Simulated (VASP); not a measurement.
# Li (Fm-3m) in VASP: notebook

Li is run at these levels: r2SCAN; tasks: relaxation of cell and atoms.

All numbers are computed with VASP 6.6.1; they aren't measurements. Logs are shortened: lines on timing, memory, paths and dates and some standing lists are left out, and cuts for length are marked.

**1. The cell of the first run**

Symmetry: Fm-3m, No. 225, cubic system. The conventional cell has a = 4.391 Å, b = 4.391 Å, c = 4.391 Å, α = 90.00°, β = 90.00°, γ = 90.00°. Li (site symmetry m-3m) has 12 Li at 3.10 Å within 4.1 Å.

This isn't the form of Li at room conditions, which is bcc.

**2. Relaxation of cell and atoms, r2SCAN, target pressure -1 GPa, at which the enthalpy is minimised**

POSCAR reads:

```
Li
1.0
    0.0000000000      2.1953763706      2.1953763706
    2.1953763706      0.0000000000      2.1953763706
    2.1953763706      2.1953763706      0.0000000000
Li
1
Direct
    0.0000000000      0.0000000000      0.0000000000
```

INCAR.step1 reads:

```
ALGO     = Normal         # electronic algorithm
EDIFF    = 1E-4           # SCF threshold, eV
ENCUT    = 600            # plane-wave cutoff, eV
GGA      = PE             # functional
ISMEAR   = 0              # smearing method
LASPH    = T              # aspherical terms in the spheres
LCHARG   = F              # write CHGCAR
LREAL    = F              # projectors in reciprocal space
LWAVE    = T              # write WAVECAR
NELM     = 60             # most SCF steps
PREC     = Accurate       # precision mode
SIGMA    = 0.1            # smearing width, eV
```

INCAR.step2 reads:

```
ALGO     = Normal         # electronic algorithm
EDIFF    = 1E-6           # SCF threshold, eV
EDIFFG   = -0.008         # ionic threshold
ENCUT    = 600            # plane-wave cutoff, eV
IBRION   = 2              # ionic algorithm
ISIF     = 3              # what is computed and relaxed
ISMEAR   = 0              # smearing method
ISTART   = 1            
LASPH    = T              # aspherical terms in the spheres
LCHARG   = F              # write CHGCAR
LMIXTAU  = T            
LREAL    = F              # projectors in reciprocal space
LWAVE    = F              # write WAVECAR
METAGGA  = R2SCAN         # meta-GGA
NELM     = 60             # most SCF steps
NSW      = 70             # ionic steps
PREC     = Accurate       # precision mode
PSTRESS  = -10.0        
SIGMA    = 0.1            # smearing width, eV
```

KPOINTS reads:

```
k-points
0
Gamma
  16 16 16
```

Potentials or basis: VASP PAW PBE potentials, release 64 (Li_sv).

On the command line:

```
> cat potpaw_PBE.64/Li_sv/POTCAR > POTCAR
> cp INCAR.step1 INCAR
> mpirun -np 1 vasp_std > vasp.out
> cp INCAR.step2 INCAR
> mpirun -np 1 vasp_std > vasp.out
```

OUTCAR:

```text
EDIFF = 1E-6
   EDIFFG = -0.008
   ENCUT = 600
   IBRION = 2
   ISIF = 3
   ISMEAR = 0
   ISTART = 1
   LASPH = T
   LREAL = F
   METAGGA = R2SCAN
   NELM = 60
   NSW = 70
   PREC = Accurate
   PSTRESS = -10.0

 ion  position               nearest neighbor table
   1  0.000  0.000  0.000-

  LATTYP: Found a face centered cubic cell.
 ALAT       =     4.3907527412

  Lattice vectors:

 A1 = (   0.0000000000,   2.1953763706,   2.1953763706)
 A2 = (   2.1953763706,   0.0000000000,   2.1953763706)
 A3 = (   2.1953763706,   2.1953763706,   0.0000000000)

Analysis of symmetry for initial positions (statically):
=====================================================================
 Subroutine PRICEL returns:
 Original cell was already a primitive cell.

 Routine SETGRP: Setting up the symmetry group for a
 face centered cubic supercell.

 Subroutine GETGRP returns: Found 48 space group operations
 (whereof 48 operations were pure point group operations)
 out of a pool of 48 trial point group operations.

The static configuration has the point symmetry O_h .

Analysis of symmetry for dynamics (positions and initial velocities):
=====================================================================
 Subroutine PRICEL returns:
 Original cell was already a primitive cell.

 Routine SETGRP: Setting up the symmetry group for a
 face centered cubic supercell.

 Subroutine GETGRP returns: Found 48 space group operations
 (whereof 48 operations were pure point group operations)
 out of a pool of 48 trial point group operations.

The dynamic configuration has the point symmetry O_h .

 Subroutine INISYM returns: Found 48 space group operations
 (whereof 48 operations are pure point group operations),
 and found     1 'primitive' translations

----------------------------------------------------------------------------------------

                                     Primitive cell

  volume of cell :      21.1620

  direct lattice vectors                    reciprocal lattice vectors
     0.000000000  2.195376371  2.195376371    -0.227751381  0.227751381  0.227751381
     2.195376371  0.000000000  2.195376371     0.227751381 -0.227751381  0.227751381
     2.195376371  2.195376371  0.000000000     0.227751381  0.227751381 -0.227751381

  length of vectors
     3.104731038  3.104731038  3.104731038     0.394476963  0.394476963  0.394476963

  position of ions in fractional coordinates (direct lattice)
     0.000000000  0.000000000  0.000000000

  ion indices of the primitive-cell ions
   primitive index   ion index
                 1           1

----------------------------------------------------------------------------------------

 KPOINTS: k-points

Automatic generation of k-mesh.
 Grid dimensions read from file:
 generate k-points for:   16   16   16

 Generating k-lattice:

  Cartesian coordinates                     Fractional coordinates (reciprocal lattice)
    -0.014234461  0.014234461  0.014234461     0.062500000  0.000000000  0.000000000
     0.014234461 -0.014234461  0.014234461     0.000000000  0.062500000  0.000000000
     0.014234461  0.014234461 -0.014234461     0.000000000  0.000000000  0.062500000

  Length of vectors
     0.024654810  0.024654810  0.024654810

  Shift w.r.t. Gamma in fractional coordinates (k-lattice)
     0.000000000  0.000000000  0.000000000

 Subroutine IBZKPT returns following result:
 ===========================================

 Found    145 irreducible k-points:

 Following reciprocal coordinates:
            Coordinates               Weight
  0.000000  0.000000  0.000000      1.000000
  0.062500  0.000000  0.000000      8.000000
  0.125000  0.000000  0.000000      8.000000
  0.187500  0.000000  0.000000      8.000000
  0.250000  0.000000  0.000000      8.000000
  0.312500  0.000000  0.000000      8.000000
[... 16 lines left out ...]
 -0.125000  0.062500  0.000000     24.000000
 -0.062500  0.062500  0.000000     12.000000
 [... further k-points ...]
   k-points           NKPTS =    145   k-points in BZ     NKDIM =    145   number of bands    NBANDS=      5
   number of dos      NEDOS =    301   number of ions     NIONS =      1
   total plane-waves  NPLWV =  21952
   dimension x,y,z NGX =    28 NGY =   28 NGZ =   28
   dimension x,y,z NGXF=    56 NGYF=   56 NGZF=   56
   ions per type =               1
   NGX,Y,Z   is equivalent  to a cutoff of  14.99, 14.99, 14.99 a.u.
   NGXF,Y,Z  is equivalent  to a cutoff of  29.99, 29.99, 29.99 a.u.
 SYSTEM =  unknown system
   PREC   = accura    normal or accurate (medium, high low for compatibility)
   ISTART =      1    job   : 0-new  1-cont  2-samecut
   ICHARG =      0    charge: 1-file 2-atom 10-const
   ISPIN  =      1    spin polarized calculation?
   LNONCOLLINEAR =      F non collinear calculations
   LSORBIT =      F    spin-orbit coupling
   LASPH  =      T    aspherical Exc in radial PAW
   ENCUT  =  600.0 eV  44.10 Ry    6.64 a.u.   6.20  6.20  6.20*2*pi/ulx,y,z
   NELM   =     60;   NELMIN=  2; NELMDL=  0     # of ELM steps
   EDIFF  = 0.1E-05   stopping-criterion for ELM
   LREAL  =      F    real-space projection
   EDIFFG = -.8E-02   stopping-criterion for IOM
   NSW    =     70    number of steps for IOM
   IBRION =      2    ionic relax: 0-MD 1-quasi-New 2-CG
   NFREE  =      1    steps in history (QN), initial steepest desc. (CG)
   ISIF   =      3    stress and relaxation
   ISYM   =      2    0-nonsym 1-usesym 2-fastsym
   POTIM  = 0.5000    time-step for ionic-motion
   TEBEG  =    0.0;   TEEND  =   0.0 temperature during run
   PSTRESS=  -10.0 pullay stress
   NELECT =       3.0000    total number of electrons
   NUPDOWN=      -1.0000    fix difference up-down
   EMIN   =  10.00;   EMAX   =-10.00  energy-range for DOS
   EFERMI =   0.00;   METHOD = LEGACY
   ISMEAR =     0;   SIGMA  =   0.10  broadening in eV -4-tet -1-fermi 0-gaus
   EFERMI_NEDOS =   21; number of points for ismear=-14 and -15
   IALGO  =     38    algorithm
   IMIX   =      4    mixing-type and parameters
     AMIX     =   0.40;   BMIX     =  1.00
     AMIX_MAG =   1.60;   BMIX_MAG =  1.00
  volume/ion in A,a.u.               =      21.16       142.81
  Fermi-wavevector in a.u.,A,eV,Ry     =   0.853617  1.613102  9.914042  0.728662
  Thomas-Fermi vector in A             =   1.970087
   LORBIT       =      0    0 simple, 1 ext, 2 COOP (PROOUT), +10 PAW based schemes
   METAGGA = R2SCAN    functional components
   LHFCALC =     F    Hartree Fock is set to
   AEXX    =    0.0000 exact exchange contribution
   IVDW    =     0    specifies the selected vdW correction
   LEPSILON=     F    determine dielectric tensor
   LRPA    =     F    only Hartree local field effects (RPA)
 conjugate gradient relaxation of ions
 non-spin polarized calculation
 Gauss-broadening in eV      SIGMA  =   0.10
  energy-cutoff  :      600.00
  volume of cell :       21.16
 maximum number of plane-waves:       725
 NGX is ok and might be reduce to    28

--------------------------------------- Ionic step        1  -------------------------------------------

 number of electron       2.9999998 magnetization

 Free energy of the ion-electron system (eV)
  ---------------------------------------------------
  ext. energy  EPLUGINS =         0.00000000
  ---------------------------------------------------
  free energy    TOTEN  =        -2.38881569 eV

  energy without entropy =       -2.38675087  energy(sigma->0) =       -2.38778328

------------------------ aborting loop because EDIFF is reached ----------------------------------------

  FORCE on cell =-STRESS in cart. coord.  units (eV):
  Direction    XX          YY          ZZ          XY          YZ          ZX
  --------------------------------------------------------------------------------------
  -------------------------------------------------------------------------------------
  Total       -0.0437401     -0.0437401     -0.0437401      0.0000000     -0.0000000      0.0000000
  in kB       -3.3115672     -3.3115672     -3.3115672      0.0000000     -0.0000000      0.0000000
  external PRESSURE =       6.6884328 kB  Pullay stress =     -10.0000000 kB
[... 96 lines left out ...]
  enthalpy is  TOTEN    =        -2.5233700414 eV   P V=       -0.1376511252

--------------------------------------- Ionic step        4  -------------------------------------------

 number of electron       3.0000002 magnetization

 Free energy of the ion-electron system (eV)
  ---------------------------------------------------
  ext. energy  EPLUGINS =         0.00000000
  ---------------------------------------------------
  free energy    TOTEN  =        -2.38428083 eV

  energy without entropy =       -2.38217971  energy(sigma->0) =       -2.38323027

 E-fermi :   0.3817     XC(G=0):  -7.1964

 val. band max:        0.3042193897   @ k =   0.4375   0.3750   0.0625
 cond. band min:       0.3997668927   @ k =   0.4375   0.3125   0.0000
 fundamental gap:      0.0955475030
 Fermi energy:         0.3816599266

 k-point     1 :       0.0000    0.0000    0.0000
  band No.  band energies     occupation
      1     -47.9315      2.00000
      2      -3.2999      2.00000
      3      15.3941      0.00000
      4      15.3941      0.00000
      5      15.3947      0.00000

 k-point     2 :       0.0625    0.0000    0.0000
  band No.  band energies     occupation
      1     -47.9309      2.00000
      2      -3.2269      2.00000
      3      14.4578      0.00000
      4      15.1938      0.00000
      5      15.1943      0.00000
[... 169 lines left out ...]
 k-point    24 :      -0.0625    0.0625    0.0000
  band No.  band energies     occupation
      1     -47.9300      2.00000
      2      -3.1053      2.00000
      3      13.7123      0.00000
      4      14.0116      0.00000
      5      15.4812      0.00000

 [... further k-points ...]

------------------------ aborting loop because EDIFF is reached ----------------------------------------

  FORCE on cell =-STRESS in cart. coord.  units (eV):
  Direction    XX          YY          ZZ          XY          YZ          ZX
  --------------------------------------------------------------------------------------
  -------------------------------------------------------------------------------------
  Total       -0.1426911     -0.1426911     -0.1426911     -0.0000000      0.0000000     -0.0000000
  in kB      -10.2451909    -10.2451909    -10.2451909     -0.0000000      0.0000000     -0.0000000
  external PRESSURE =      -0.2451909 kB  Pullay stress =     -10.0000000 kB
[... 16 lines left out ...]
  FREE ENERGIE OF THE ION-ELECTRON SYSTEM (eV)
  ---------------------------------------------------
  free  energy   TOTEN  =        -2.3842808254 eV

  energy  without entropy=       -2.3821797118  energy(sigma->0) =       -2.38323027

  enthalpy is  TOTEN    =        -2.5235570027 eV   P V=       -0.1392761772

 reached required accuracy - stopping structural energy minimisation
```

It took 5.2 min on 1 thread of Intel Xeon Platinum 8488C (Sapphire Rapids), shared host; peak memory 0.16 GiB.

Results:

| Item | Value |
| --- | --- |
| Free energy | -2.3843 eV |
| Relaxed volume | 22.31 Å³/atom |
| Relaxed cell | a = 3.160 Å, b = 3.160 Å, c = 3.160 Å, α = 60.00°, β = 60.00°, γ = 60.00° |
| Space group after relaxing (to 0.1 Å) | Fm-3m (No. 225) |
| Energy change on relaxing (the run minimises the enthalpy) | +4.5 meV/atom |
| Ionic steps | 4 |
| Pressure after relaxing | -1.0 GPa |
| Band gap on the k mesh | zero (an odd number of electrons rules out a gap without spin polarisation) |

The path:
| step | energy change (eV) | largest force (eV/Å) | pressure (GPa) | volume (Å³) |
| --- | --- | --- | --- | --- |
| 1 | 0.0000 | 0.0000 | -0.33 | 21.16 |
| 2 | 0.0006 | 0.0000 | -0.54 | 21.43 |
| 3 | 0.0031 | 0.0000 | -0.87 | 22.05 |
| 4 | 0.0045 | 0.0000 | -1.02 | 22.31 |

Final structure:
```
Li
1.0
     0.00000    2.23453    2.23453
     2.23453    0.00000    2.23453
     2.23453    2.23453    0.00000
Li
1
Direct
  0.00000 0.00000 0.00000
```

Levels at points of the mesh, in eV from the Fermi level:
```csv
k point,band 1,band 2,band 3,band 4,band 5
"(0.00, 0.00, 0.00)",-48.31,-3.68,15.01,15.01,15.01
"(0.50, 0.00, 0.00)",-48.30,0.04,2.92,13.18,13.19
"(0.50, 0.50, 0.00)",-48.30,1.62,4.73,8.75,8.75
```

Caveat: the cutoff is under 1.25 times the usual one of these potentials, so pressure, stress and relaxed cells hold a basis-set (Pulay) error; the cell is relaxed towards a set pressure, so the run minimises the enthalpy, not the energy; the PAW data sets were made with another functional, which shifts forces and pressure a little. Zero-point motion and thermal expansion aren't in these numbers.

**3. Relaxation of cell and atoms, r2SCAN, target pressure 25 GPa, at which the enthalpy is minimised**

This run uses another cell than the first one, of 12.44 Å³/atom.

POSCAR reads:

```
Li
1.0
    0.0000000000      1.8392042202      1.8392042202
    1.8392042202      0.0000000000      1.8392042202
    1.8392042202      1.8392042202      0.0000000000
Li
1
Direct
    0.0000000000      0.0000000000      0.0000000000
```

INCAR.step1 reads:

```
PREC = Accurate
ENCUT = 600
ISMEAR = 0
SIGMA = 0.1
LREAL = False
LASPH = True
NELM = 60
GGA = PE
ALGO = Normal
EDIFF = 1E-4
LWAVE = True
LCHARG = False
```

INCAR.step2 reads:

```
PREC = Accurate
ENCUT = 600
EDIFF = 1E-6
ISMEAR = 0
SIGMA = 0.1
LREAL = False
LASPH = True
NELM = 60
ALGO = Normal
ISIF = 3
LWAVE = False
LCHARG = False
METAGGA = R2SCAN
LMIXTAU = True
IBRION = 2
NSW = 70
EDIFFG = -0.008
PSTRESS = 250.0
ISTART = 1
```

KPOINTS reads:

```
regular mesh
0
Gamma
  20 20 20
```

Potentials or basis: VASP PAW PBE potentials, release 64 (Li_sv).

On the command line:

```
> cat potpaw_PBE.64/Li_sv/POTCAR > POTCAR
> cp INCAR.step1 INCAR
> mpirun -np 1 vasp_std > vasp.out
> cp INCAR.step2 INCAR
> mpirun -np 1 vasp_std > vasp.out
```

It took 4 min on 1 thread of Intel Xeon Platinum 8488C (Sapphire Rapids), shared host; peak memory 0.14 GiB.

The run converged. Its results:

* Free energy: -1.9111 eV
* Relaxed volume: 10.99 Å³/atom
* Relaxed cell: a = 2.495 Å, b = 2.495 Å, c = 2.495 Å, α = 60.00°, β = 60.00°, γ = 60.00°
* Space group after relaxing (to 0.1 Å): Fm-3m (No. 225)
* Energy change on relaxing (the run minimises the enthalpy): +176.9 meV/atom
* Ionic steps: 5
* Pressure after relaxing: 25.0 GPa
* Band gap on the k mesh: zero (an odd number of electrons rules out a gap without spin polarisation)

Step by step:
```
step  energy change (eV)  largest force (eV/Å)  pressure (GPa)  volume (Å³)
   1              0.0000                0.0000           16.11        12.44
   2              0.1394                0.0000           23.23        11.24
   3              0.1590                0.0000           24.17        11.11
   4              0.2000                0.0000           26.06        10.84
   5              0.1769                0.0000           24.99        10.99
```

Final structure:
```
CELL_PARAMETERS angstrom
0.00000 1.76454 1.76454
1.76454 0.00000 1.76454
1.76454 1.76454 0.00000
ATOMIC_POSITIONS crystal
Li 0.00000 0.00000 0.00000
```

Levels at points of the mesh, in eV from the Fermi level:
```csv
k point,band 1,band 2,band 3,band 4,band 5
"(0.00, 0.00, 0.00)",-47.47,-4.45,24.26,24.26,24.26
"(0.50, 0.00, 0.00)",-47.30,-0.42,5.99,21.25,21.25
"(0.50, 0.50, 0.00)",-47.25,2.21,7.77,13.81,13.81
```

Caveat: the cutoff is under 1.25 times the usual one of these potentials, so pressure, stress and relaxed cells hold a basis-set (Pulay) error; the cell is relaxed towards a set pressure, so the run minimises the enthalpy, not the energy; the PAW data sets were made with another functional, which shifts forces and pressure a little.

The gap in the log of VASP goes by the Fermi energy; the results here count the filled bands.